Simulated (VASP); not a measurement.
A run of VASP 6.6.1 is set up as follows.

The input INCAR:

```
ALGO = Normal ; EDIFF = 1E-6
ENCUT = 400 ; GGA = PE
GGA_COMPAT = False ; ISIF = 2
ISMEAR = -1 ; LASPH = True
LCHARG = True ; LELF = True
LREAL = False ; LVHAR = True
LWAVE = False ; NBANDS = 74
NELECT = 124.0 ; NELM = 120
PREC = Accurate ; SIGMA = 0.05
```

File KPOINTS:

```
k-points
0
Gamma
  2 2 1
```

POSCAR

```
K9P4Au2
1.0
    5.7690970000      0.0000000000      0.0000000000
   -2.8845490000      4.9961850000      0.0000000000
    0.0000000000      0.0000000000     19.0885960000
K P Au
9 4 2
Direct
    0.1033415461      0.0589649903      0.8946231562
    0.1145576838     -0.0566832493      0.6643076316
    0.5201021211      0.7587389178      0.7972194498
   -0.1316559716     -0.3087956111      0.3634630855
    0.3700953223      0.5461567176      0.5641745469
    0.5474920731      0.2271533180      0.2287858154
    0.7340182372      0.1258159976      0.4344059668
    0.6148792595      0.4441588932      0.0185451041
   -0.0993683445      0.0359274126      0.1411471017
    0.1592267238      0.6820804274      0.1269396660
    0.6833164989      0.2792530701      0.6216067436
    0.9311504753      0.4330304022      0.8641023153
    0.2457446266      0.4421573661      0.3679369609
    0.8258360392      0.3717836709      0.7438891786
    0.2601213145      0.5314054624      0.2385508080
```

Potentials or basis: VASP PAW PBE potentials, release 64 (K_sv, P, Au).

Command:

```sh
$ cat potpaw_PBE.64/K_sv/POTCAR potpaw_PBE.64/P/POTCAR potpaw_PBE.64/Au/POTCAR > POTCAR
$ mpirun -np 1 vasp_std > vasp.out
```

Problem. What does it give for the largest force?

Solution. 1.364 eV/Å.

Forces in eV/Å, atoms in the order of the input:
```
K    0.844 -0.445  0.109
K   -0.595 -0.144  0.094
K    0.004 -0.245 -0.037
K    0.300  0.634 -0.313
K   -0.263  0.155 -0.092
K    0.233 -0.277  0.035
K   -0.877 -0.481  0.716
K    0.248 -0.020  0.144
K   -0.189 -0.279 -0.206
P    0.653 -0.266  0.308
P    0.902  0.130 -0.049
P   -0.992  0.468  0.079
P    0.780  0.128 -0.848
Au  -0.105 -0.179 -0.485
Au  -0.943  0.821  0.545
```

Caveat: the k points lie up to 0.63 Å⁻¹ apart; the cell carries a net charge on a neutralising background, which shifts energy and pressure; the atoms stand as in a frame of molecular dynamics.

Timing: the PBE single point behind this (15 atoms in its input) took 6.9 min of wall time on one MPI rank of Intel Xeon 8259CL. The host was shared with other jobs.
